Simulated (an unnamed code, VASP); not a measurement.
One calculation of NbC2, two programs

File INCAR:

```
PREC = Accurate
ENCUT = 600
EDIFF = 1E-7
ISMEAR = 0
SIGMA = 0.2
LREAL = F
LASPH = T
NELM = 120
ALGO = Normal
ISIF = 3
LWAVE = F
LCHARG = F
GGA = PE
IBRION = 2
NSW = 36
EDIFFG = -0.08
GGA_COMPAT = F
NELMIN = 4
```

Contents of KPOINTS:

```
Automatic mesh
0
Gamma
  5 5 5
```

The input POSCAR:

```
NbC2
1.0
    2.5148750200      1.4519637700      2.2741417500
   -2.5148750200      1.4519637700      2.2741417500
    0.0000000000     -2.9039275400      2.2741417500
Nb C
1 2
Direct
    0.0000000000      0.0000000000      0.0000000000
    0.6730675000      0.6730675000      0.6730675000
    0.3269325000      0.3269325000      0.3269325000
```

Input for the unnamed code:

```yaml
crystal:
  lattice:
    - [2.51487502, 1.45196377, 2.27414175]
    - [-2.51487502, 1.45196377, 2.27414175]
    - [0.0, -2.90392754, 2.27414175]
  atoms:
    - { symbol: Nb, position: [0.0, 0.0, 0.0] }
    - { symbol: C, position: [0.6730675, 0.6730675, 0.6730675] }
    - { symbol: C, position: [0.3269325, 0.3269325, 0.3269325] }
basis:
  ecutwfc: 420
kpoints:
  mp_grid: { grid: [5, 5, 5] }
hamiltonian:
  xc: pbe
scf:
  occupations: { method: gaussian, width: 0.2 }
  lower_state_search: "off"
output:
  forces: true
  stress: true
  eigenvalues: true
relax:
  adjacent_minimum: "off"
  f_tol: 0.08
  max_steps: 16
  cell: { stress_tol: 0.8 }
```

Alike in both runs: task relaxation of cell and atoms; functional PBE; k mesh 5 × 5 × 5; occupations gaussian, width 0.2 eV; no spin polarisation.

```csv
,VASP,unnamed code
version,VASP 6.6.1,unnamed code
potentials or method,"VASP PAW PBE potentials, release 64 (Nb_sv, C), cutoff 600 eV","scalar-relativistic, plane waves, PAW"
valence electrons in the cell,21,21
```

The unnamed code gave:

- gap on the k mesh at the Fermi level, each at its own relaxed structure (eV): none
- relaxed volume (Å³/atom): 10.17
- relaxed cell length with the largest relative difference (Å): 3.129

Q: Estimate VASP's values.

A: gap on the k mesh at the Fermi level, each at its own relaxed structure (eV): none; relaxed volume (Å³/atom): 10.15; relaxed cell length with the largest relative difference (Å): 3.127.

A gap of «none» marks a metal or a gap that the smearing closes.

Noted on VASP's run: the volume moved by over 15 %.

How long it took:

|  | unnamed code | VASP |
| --- | --- | --- |
| wall time | 6.5 s | not given |
| run on | 1 thread | 1 core |
| processor | Intel Xeon 6975P-C (Granite Rapids) | Intel Xeon 6975P-C (Granite Rapids) |
| launch command | `dft run input.yaml --threads 1 --pin off --max-ram 2560MiB --backend cpu --events-out ev --progress --plain --runs-dir out` | `mpirun -np 1 vasp_std > vasp.out` |

Each time is that of a single run on a shared host, so it is rough. The unnamed code's time covers its whole relaxation, of 10 steps. The unnamed code was a development build.
